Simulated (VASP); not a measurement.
Runs of VASP 6.6.1 on CdTe. The structure is that of space group F-43m (No. 216), or close to it. The cells are those of the table. 

| cell | gap on the mesh (eV) | pressure (GPa) | largest force (eV/Å) |
| --- | --- | --- | --- |
| a = 4.669, b = 4.589, c = 4.589 Å, angles 58.8, 59.4, 59.4°, 2 atoms | 0.60 | 0.2 | 0.21 |
| a = 4.612, b = 4.589, c = 4.589 Å, angles 59.7, 59.8, 59.8°, 2 atoms | 0.64 | 0.2 | 0.06 |
| a = 4.657, b = 4.589, c = 4.589 Å, angles 59.0, 59.5, 59.5°, 2 atoms | 0.61 | 0.2 | 0.18 |
| a = 4.623, b = 4.589, c = 4.589 Å, angles 59.5, 59.8, 59.8°, 2 atoms | (a) | 0.2 | 0.09 |
| a = 4.600, b = 4.589, c = 4.589 Å, angles 59.8, 59.9, 59.9°, 2 atoms | 0.64 | 0.2 | 0.03 |

Alike in all rows: task single point; level PBEsol; potentials or basis VASP PAW PBE potentials, release 64 (Cd, Te); no spin polarisation; k mesh 8 × 8 × 8; cutoff (eV) 500; smearing gaussian 0.05 eV.

Q: Fill in the values left out.

A: (a) 0.63.

Caveats: the PAW data sets were made with another functional, which shifts forces and pressure a little; spin-orbit coupling is left out, which moves the levels of the heavy elements.

A k mesh can miss the band edges, and the runs leave out spin-orbit coupling on Cd, Te.

Timing: 5 timed runs behind this (PBEsol single point; inputs of 2 atoms) needed 1.7 to 2.2 min of wall time each (median 1.9 min), on one MPI rank of AMD EPYC 9R45 (Zen 5). Launch command: `mpirun -np 1 vasp_std > vasp.out`. The hosts were shared with other jobs.
